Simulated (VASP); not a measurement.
Input of a VASP 6.6.1 run:

Contents of INCAR:

```
PREC = Accurate
ENCUT = 520
EDIFF = 1E-8
ISMEAR = -1
SIGMA = 0.05
LREAL = F
LASPH = T
NELM = 100
ALGO = Normal
ISIF = 2
LWAVE = F
LCHARG = F
LEFG = T
NBANDS = 17
```

File KPOINTS:

```
Automatic mesh
0
Gamma
  13 13 13
```

POSCAR

```
PdPt
1.0
    1.3834012978      0.7987071117      4.5603668681
   -1.3834012978      0.7987071117      4.5603668681
    0.0000000000     -1.5974142234      4.5603668681
Pd Pt
1 1
Direct
   -0.0300000000     -0.0300000000      0.0300000000
    0.5300000000      0.5300000000      0.4700000000
```

Potentials or basis: VASP PAW LDA potentials, release 64 (Pd, Pt).

Launch:

```console
$ cat potpaw_LDA.64/Pd/POTCAR potpaw_LDA.64/Pt/POTCAR > POTCAR
$ mpirun -np 1 vasp_std > vasp.out
```

Question: Predict the largest force.

Answer: 3.333 eV/Å.

Question: Estimate the pressure.

Answer: 0.9 GPa.

Question: Estimate the band gap on the k mesh.

Answer: Zero (bands 10 and 11 overlap by 1.31 eV).

Stress tensor (GPa, compression positive):
```
-5.11  0.00  0.00
 0.00  1.44  5.38
 0.00  5.38  6.32
```

Caveat: the cell differs from its parent crystal (shortest bond scaled by 0.88); the stress differs along the axes, from -5 to 6 GPa; without QUAD_EFG the Cq values of the log hold for a quadrupole moment of 1 mb, not for the nuclei; spin-orbit coupling is left out, which moves the levels of the heavy elements; forces of over 1 eV/Å act on the atoms, so gaps and moduli don't describe the material at rest.

Run time: the VASP run behind this (2 atoms in its input) took 7.8 min of wall time on one MPI rank of Intel Xeon Platinum 8259CL (Skylake/Cascade Lake). The host was shared with other jobs.
